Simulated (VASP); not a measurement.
# Rb2Ge (P3m1) in VASP: single point with PBE

Aim: the single point of Rb2Ge with PBE.

All numbers are computed with VASP 6.6.1; they aren't measurements. Logs are shortened: lines on timing, memory, paths and dates and some standing lists are left out, and cuts for length are marked.

### Step 1. The cell of the first run

The structure is trigonal, space group P3m1 (No. 156). Conventional cell: a = 4.255 Å, b = 4.255 Å, c = 10.358 Å, α = 90.00°, β = 90.00°, γ = 120.00°. Rb (site symmetry 3m) has 1 Ge at 3.35 Å and 6 Rb at 4.26 Å within 4.4 Å. Within 4.6 Å of Rb (site symmetry 3m) lie 3 Ge at 3.52 Å and 6 Rb at 4.26 Å. Ge (site symmetry 3m) has 4 Rb at 3.35 to 3.52 Å and 6 Ge at 4.26 Å within 4.4 Å.

The cell was generated, and may not be a known phase.

### Step 2. Single point, PBE

Contents of INCAR:

```
SYSTEM = Rb2Ge
PREC = Accurate ; ENCUT = 500
EDIFF = 1E-6 ; ISMEAR = 0
SIGMA = 0.2 ; LREAL = .FALSE.
LASPH = .TRUE. ; NELM = 120
ALGO = Normal ; ISIF = 2
LWAVE = .FALSE. ; LCHARG = .FALSE.
GGA = PE ; NBANDS = 23
GGA_COMPAT = .FALSE.
```

Contents of KPOINTS:

```
regular mesh
0
G
  5 5 3
  0 0 0
```

Contents of POSCAR:

```
Rb2Ge
1.0
    4.2553964204      0.0000000000      0.0000000000
   -2.1276982102      3.6852814032      0.0000000000
    0.0000000000      0.0000000000     10.3575131014
Rb Ge
2 1
Direct
    0.3333333333      0.6666666667      0.4432402446
    0.0000000000      0.0000000000      0.0094274841
    0.3333333333      0.6666666667      0.7662178513
```

Potentials or basis: VASP PAW PBE potentials, release 64 (Rb_sv, Ge_d).

Run with:

```bash
> cat potpaw_PBE.64/Rb_sv/POTCAR potpaw_PBE.64/Ge_d/POTCAR > POTCAR
> mpirun -np 1 vasp_std > vasp.out
```

OUTCAR:

```text
SYSTEM = Rb2Ge
   PREC = Accurate
   ENCUT = 500
   EDIFF = 1E-6
   ISMEAR = 0
   LREAL = .FALSE.
   LASPH = .TRUE.
   NELM = 120
   ISIF = 2
   GGA = PE

 ion  position               nearest neighbor table
   1  0.333  0.667  0.443-   3 3.35   2 5.12   2 5.12   2 5.12
   2  0.000  0.000  0.009-   3 3.52   3 3.52   3 3.52   1 5.12   1 5.12   1 5.12
   3  0.333  0.667  0.766-   1 3.35   2 3.52   2 3.52   2 3.52

  LATTYP: Found a hexagonal cell.
 ALAT       =     4.2553964204
 C/A-ratio  =     2.4339713808

  Lattice vectors:

 A1 = (   4.2553964204,   0.0000000000,   0.0000000000)
 A2 = (  -2.1276982102,   3.6852814032,   0.0000000000)
 A3 = (   0.0000000000,   0.0000000000,  10.3575131014)

Analysis of symmetry for initial positions (statically):
=====================================================================
 Subroutine PRICEL returns:
 Original cell was already a primitive cell.

 Routine SETGRP: Setting up the symmetry group for a
 hexagonal supercell.

 Subroutine GETGRP returns: Found  6 space group operations
 (whereof  6 operations were pure point group operations)
 out of a pool of 24 trial point group operations.

The static configuration has the point symmetry C_3v.

Analysis of symmetry for dynamics (positions and initial velocities):
=====================================================================
 Subroutine PRICEL returns:
 Original cell was already a primitive cell.

 Routine SETGRP: Setting up the symmetry group for a
 hexagonal supercell.

 Subroutine GETGRP returns: Found  6 space group operations
 (whereof  6 operations were pure point group operations)
 out of a pool of 24 trial point group operations.

The dynamic configuration has the point symmetry C_3v.

 Subroutine INISYM returns: Found  6 space group operations
 (whereof  6 operations are pure point group operations),
 and found     1 'primitive' translations

----------------------------------------------------------------------------------------

                                     Primitive cell

  volume of cell :     162.4300

  direct lattice vectors                    reciprocal lattice vectors
     4.255396420  0.000000000  0.000000000     0.234995733  0.135674850  0.000000000
    -2.127698210  3.685281403  0.000000000     0.000000000  0.271349699  0.000000000
     0.000000000  0.000000000 10.357513101     0.000000000  0.000000000  0.096548273

  length of vectors
     4.255396420  4.255396420 10.357513101     0.271349699  0.271349699  0.096548273

  position of ions in fractional coordinates (direct lattice)
     0.333333333  0.666666667  0.443240245
     0.000000000  0.000000000  0.009427484
     0.333333333  0.666666667  0.766217851

  ion indices of the primitive-cell ions
   primitive index   ion index
                 1           1
                 2           2
                 3           3

----------------------------------------------------------------------------------------

 KPOINTS: regular mesh

Automatic generation of k-mesh.
 Grid dimensions read from file:
 generate k-points for:    5    5    3

 Generating k-lattice:

  Cartesian coordinates                     Fractional coordinates (reciprocal lattice)
     0.046999147  0.027134970  0.000000000     0.200000000  0.000000000  0.000000000
     0.000000000  0.054269940  0.000000000     0.000000000  0.200000000  0.000000000
     0.000000000  0.000000000  0.032182758     0.000000000  0.000000000  0.333333333

  Length of vectors
     0.054269940  0.054269940  0.032182758

  Shift w.r.t. Gamma in fractional coordinates (k-lattice)
     0.000000000  0.000000000  0.000000000

 Subroutine IBZKPT returns following result:
 ===========================================

 Found     12 irreducible k-points:

 Following reciprocal coordinates:
            Coordinates               Weight
  0.000000  0.000000  0.000000      1.000000
  0.200000 -0.000000  0.000000      6.000000
  0.400000 -0.000000  0.000000      6.000000
  0.200000  0.200000  0.000000      6.000000
  0.400000  0.200000  0.000000      6.000000
  0.000000  0.000000  0.333333      2.000000
  0.200000 -0.000000  0.333333      6.000000
  0.000000  0.200000  0.333333      6.000000
  0.400000 -0.000000  0.333333      6.000000
  0.000000  0.400000  0.333333      6.000000
  0.200000  0.200000  0.333333     12.000000
  0.400000  0.200000  0.333333     12.000000
   k-points           NKPTS =     12   k-points in BZ     NKDIM =     12   number of bands    NBANDS=     23
   number of dos      NEDOS =    301   number of ions     NIONS =      3
   total plane-waves  NPLWV =  81920
   dimension x,y,z NGX =    32 NGY =   32 NGZ =   80
   dimension x,y,z NGXF=    64 NGYF=   64 NGZF=  160
   ions per type =               2   1
   NGX,Y,Z   is equivalent  to a cutoff of  12.50, 12.50, 12.84 a.u.
   NGXF,Y,Z  is equivalent  to a cutoff of  25.00, 25.00, 25.68 a.u.
 SYSTEM =  Rb2Ge
   PREC   = accura    normal or accurate (medium, high low for compatibility)
   ISTART =      0    job   : 0-new  1-cont  2-samecut
   ICHARG =      2    charge: 1-file 2-atom 10-const
   ISPIN  =      1    spin polarized calculation?
   LNONCOLLINEAR =      F non collinear calculations
   LSORBIT =      F    spin-orbit coupling
   LASPH  =      T    aspherical Exc in radial PAW
   ENCUT  =  500.0 eV  36.75 Ry    6.06 a.u.   7.76  7.76 18.88*2*pi/ulx,y,z
   NELM   =    120;   NELMIN=  2; NELMDL= -5     # of ELM steps
   EDIFF  = 0.1E-05   stopping-criterion for ELM
   LREAL  =      F    real-space projection
   EDIFFG = 0.1E-04   stopping-criterion for IOM
   NSW    =      0    number of steps for IOM
   IBRION =     -1    ionic relax: 0-MD 1-quasi-New 2-CG
   NFREE  =      0    steps in history (QN), initial steepest desc. (CG)
   ISIF   =      2    stress and relaxation
   ISYM   =      2    0-nonsym 1-usesym 2-fastsym
   POTIM  = 0.5000    time-step for ionic-motion
   TEBEG  =    0.0;   TEEND  =   0.0 temperature during run
   PSTRESS=    0.0 pullay stress
   NELECT =      32.0000    total number of electrons
   NUPDOWN=      -1.0000    fix difference up-down
   EMIN   =  10.00;   EMAX   =-10.00  energy-range for DOS
   EFERMI =   0.00;   METHOD = LEGACY
   ISMEAR =     0;   SIGMA  =   0.20  broadening in eV -4-tet -1-fermi 0-gaus
   EFERMI_NEDOS =   21; number of points for ismear=-14 and -15
   IALGO  =     38    algorithm
   IMIX   =      4    mixing-type and parameters
     AMIX     =   0.40;   BMIX     =  1.00
     AMIX_MAG =   1.60;   BMIX_MAG =  1.00
  volume/ion in A,a.u.               =      54.14       365.38
  Fermi-wavevector in a.u.,A,eV,Ry     =   0.952583  1.800121 12.346119  0.907414
  Thomas-Fermi vector in A             =   2.081159
   LORBIT       =      0    0 simple, 1 ext, 2 COOP (PROOUT), +10 PAW based schemes
   GGA     = PE    functional components
   LHFCALC =     F    Hartree Fock is set to
   AEXX    =    0.0000 exact exchange contribution
   IVDW    =     0    specifies the selected vdW correction
   LEPSILON=     F    determine dielectric tensor
   LRPA    =     F    only Hartree local field effects (RPA)
 non-spin polarized calculation
 Gauss-broadening in eV      SIGMA  =   0.20
  energy-cutoff  :      500.00
  volume of cell :      162.43
 maximum number of plane-waves:      4142
 NGX is ok and might be reduce to    32

 number of electron      31.9999987 magnetization

 Free energy of the ion-electron system (eV)
  ---------------------------------------------------
  ext. energy  EPLUGINS =         0.00000000
  ---------------------------------------------------
  free energy    TOTEN  =        -4.81857662 eV

  energy without entropy =       -4.75296005  energy(sigma->0) =       -4.78576834

 E-fermi :   0.7876     XC(G=0):  -6.7413

 val. band max:        0.7534654862   @ k =   0.4000   0.2000   0.0000
 cond. band min:       0.8229060642   @ k =   0.2000   0.2000   0.0000
 fundamental gap:      0.0694405780
 Fermi energy:         0.7876049489

 k-point     1 :       0.0000    0.0000    0.0000
  band No.  band energies     occupation
      1     -27.8790      2.00000
      2     -27.2802      2.00000
      3     -23.8159      2.00000
      4     -23.8159      2.00000
      5     -23.6932      2.00000
      6     -23.6932      2.00000
[... 15 lines left out ...]
     22       5.1834      0.00000
     23       5.5312      0.00000

 k-point     2 :       0.2000   -0.0000    0.0000
  band No.  band energies     occupation
      1     -27.8701      2.00000
      2     -27.2710      2.00000
      3     -23.8158      2.00000
      4     -23.8151      2.00000
      5     -23.6935      2.00000
      6     -23.6933      2.00000
[... 15 lines left out ...]
     22       4.5206      0.00000
     23       5.9488      0.00000

 k-point     3 :       0.4000   -0.0000    0.0000
  band No.  band energies     occupation
      1     -27.8556      2.00000
      2     -27.2562      2.00000
      3     -23.8158      2.00000
      4     -23.8139      2.00000
      5     -23.6939      2.00000
      6     -23.6934      2.00000
[... 15 lines left out ...]
     22       4.0533      0.00000
     23       5.4206      0.00000

 k-point     4 :       0.2000    0.2000    0.0000
  band No.  band energies     occupation
      1     -27.8583      2.00000
      2     -27.2590      2.00000
      3     -23.8156      2.00000
      4     -23.8144      2.00000
      5     -23.6937      2.00000
      6     -23.6934      2.00000
[... 15 lines left out ...]
     22       4.1335      0.00000
     23       5.2247      0.00000

 k-point     5 :       0.4000    0.2000    0.0000
  band No.  band energies     occupation
      1     -27.8511      2.00000
      2     -27.2516      2.00000
      3     -23.8153      2.00000
      4     -23.8141      2.00000
      5     -23.6939      2.00000
      6     -23.6936      2.00000
[... 15 lines left out ...]
     22       3.9597      0.00000
     23       4.9337      0.00000

 k-point     6 :       0.0000    0.0000    0.3333
  band No.  band energies     occupation
      1     -27.8790      2.00000
      2     -27.2802      2.00000
      3     -23.8159      2.00000
      4     -23.8159      2.00000
      5     -23.6932      2.00000
      6     -23.6932      2.00000
[... 15 lines left out ...]
     22       5.1809      0.00000
     23       5.5875      0.00000

 k-point     7 :       0.2000   -0.0000    0.3333
  band No.  band energies     occupation
      1     -27.8701      2.00000
      2     -27.2710      2.00000
      3     -23.8158      2.00000
      4     -23.8151      2.00000
      5     -23.6935      2.00000
      6     -23.6933      2.00000
[... 15 lines left out ...]
     22       4.7438      0.00000
     23       5.2754      0.00000

 k-point     8 :       0.0000    0.2000    0.3333
  band No.  band energies     occupation
      1     -27.8701      2.00000
      2     -27.2710      2.00000
      3     -23.8158      2.00000
      4     -23.8151      2.00000
      5     -23.6935      2.00000
      6     -23.6933      2.00000
[... 15 lines left out ...]
     22       4.5947      0.00000
     23       5.4284      0.00000

 k-point     9 :       0.4000   -0.0000    0.3333
  band No.  band energies     occupation
      1     -27.8556      2.00000
      2     -27.2562      2.00000
      3     -23.8158      2.00000
      4     -23.8139      2.00000
      5     -23.6939      2.00000
      6     -23.6934      2.00000
[... 15 lines left out ...]
     22       4.0453      0.00000
     23       5.2836      0.00000

 k-point    10 :       0.0000    0.4000    0.3333
  band No.  band energies     occupation
      1     -27.8556      2.00000
      2     -27.2562      2.00000
      3     -23.8158      2.00000
      4     -23.8139      2.00000
      5     -23.6939      2.00000
      6     -23.6934      2.00000
[... 15 lines left out ...]
     22       3.9252      0.00000
     23       5.3805      0.00000

 k-point    11 :       0.2000    0.2000    0.3333
  band No.  band energies     occupation
      1     -27.8583      2.00000
      2     -27.2590      2.00000
      3     -23.8156      2.00000
      4     -23.8144      2.00000
      5     -23.6937      2.00000
      6     -23.6934      2.00000
[... 15 lines left out ...]
     22       4.0072      0.00000
     23       5.0062      0.00000

 k-point    12 :       0.4000    0.2000    0.3333
  band No.  band energies     occupation
      1     -27.8511      2.00000
      2     -27.2516      2.00000
      3     -23.8153      2.00000
      4     -23.8141      2.00000
      5     -23.6939      2.00000
      6     -23.6936      2.00000
[... 15 lines left out ...]
     22       3.9592      0.00000
     23       4.5877      0.00000

------------------------ aborting loop because EDIFF is reached ----------------------------------------

  FORCE on cell =-STRESS in cart. coord.  units (eV):
  Direction    XX          YY          ZZ          XY          YZ          ZX
  --------------------------------------------------------------------------------------
  -------------------------------------------------------------------------------------
  Total       -0.0047900     -0.0047900      0.3261292      0.0000000      0.0000000      0.0000000
  in kB       -0.0472473     -0.0472473      3.2168748      0.0000000      0.0000000      0.0000000
  external PRESSURE =       1.0407934 kB  Pullay stress =       0.0000000 kB

 VOLUME and BASIS-vectors are now :
 -----------------------------------------------------------------------------
  energy-cutoff  :      500.00
  volume of cell :      162.43
      direct lattice vectors                 reciprocal lattice vectors
     4.255396420  0.000000000  0.000000000     0.234995733  0.135674850  0.000000000
    -2.127698210  3.685281403  0.000000000     0.000000000  0.271349699  0.000000000
     0.000000000  0.000000000 10.357513101     0.000000000  0.000000000  0.096548273

 POSITION                                       TOTAL-FORCE (eV/Angst)
 -----------------------------------------------------------------------------------
     -0.00000      2.45685      4.59087         0.000000     -0.000000     -0.004778
      0.00000      0.00000      0.09765         0.000000      0.000000      0.068828
     -0.00000      2.45685      7.93611        -0.000000      0.000000     -0.064049
 -----------------------------------------------------------------------------------
    total drift:                                0.000002     -0.000001      0.000523

  FREE ENERGIE OF THE ION-ELECTRON SYSTEM (eV)
  ---------------------------------------------------
  free  energy   TOTEN  =        -4.8185766181 eV

  energy  without entropy=       -4.7529600538  energy(sigma->0) =       -4.78576834
```

It took 47 s on 1 thread of Intel Xeon 8481C, shared host; peak memory 0.27 GiB.

What came out:

| Item | Value |
| --- | --- |
| Free energy | -4.8186 eV |
| Pressure | 0.1 GPa |
| Largest force | 0.069 eV/Å |
| Band gap on the k mesh | 0.07 eV (least direct gap 0.13 eV) |

Forces in eV/Å, atoms in the order of the input:
```
Rb   0.000  0.000 -0.005
Rb   0.000  0.000  0.069
Ge   0.000  0.000 -0.064
```

Stress tensor (GPa, compression positive):
```
0.00 0.00 0.00
0.00 0.00 0.00
0.00 0.00 0.32
```

Levels at points of the mesh, in eV from the valence-band top:
| k point | band 14 | band 15 | band 16 | band 17 | band 18 | band 19 |
| --- | --- | --- | --- | --- | --- | --- |
| (0.00, 0.00, 0.00) | -7.71 | -1.44 | -1.35 | 1.17 | 1.95 | 1.95 |
